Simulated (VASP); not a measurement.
Write the native input for VASP 6.6.1 that does the following.

```
Task                   : single point
Functional             : PBE
Dispersion             : D3(BJ)
Potentials or basis    : VASP PAW PBE potentials, release 64 (P, Sb)
Cutoff                 : 400 eV
k mesh                 : 9 × 9 × 1
Occupations            : gaussian, width 0.02 eV
Spin                   : no spin polarisation
Dipole correction      : yes
Further INCAR settings : ALGO = Normal; EDIFF = 1e-06; NBANDS = 12; NELMDL = -8
```

The structure of SbP lies in POSCAR:

```
SbP
1.0
    3.4900000000      0.0000000000      0.0000000000
   -1.7450000000      3.0224286592      0.0000000000
    0.0000000000      0.0000000000     28.0000000000
P Sb
1 1
Direct
    0.3333333333      0.6666666667      0.5331250000
    0.6666666667      0.3333333333      0.4668750000
```

One way to write it, as run:

INCAR

```
SYSTEM = SbP
ALGO = Normal ; DIPOL = 0.5 0.5 0.500
EDIFF = 1E-6 ; ENCUT = 400
GGA = PE ; GGA_COMPAT = .False.
IDIPOL = 3 ; ISIF = 2
ISMEAR = 0 ; IVDW = 12
LASPH = .True. ; LCHARG = .False.
LDIPOL = .True. ; LREAL = .False.
LWAVE = .False. ; NBANDS = 12
NELM = 120 ; NELMDL = -8
PREC = Accurate ; SIGMA = 0.02
```

KPOINTS

```
k-points
0
Gamma
  9 9 1
  0 0 0
```

Potentials or basis: VASP PAW PBE potentials, release 64 (P, Sb).

Launch:

```console
$ cat potpaw_PBE.64/P/POTCAR potpaw_PBE.64/Sb/POTCAR > POTCAR
$ mpirun -np 1 vasp_std > vasp.out
```

It gave:

```json
{"Largest force": "2.542 eV/Å", "Band gap on the k mesh": "zero (bands 5 and 6 overlap by 1.08 eV)", "Dispersion energy per atom": "-0.242 eV"}
```

Caveat: spin-orbit coupling is left out, which moves the levels of the heavy elements.

Run time: 44 s on 1 thread of Intel Xeon 8481C, with other jobs on the host, peak memory 0.33 GiB.
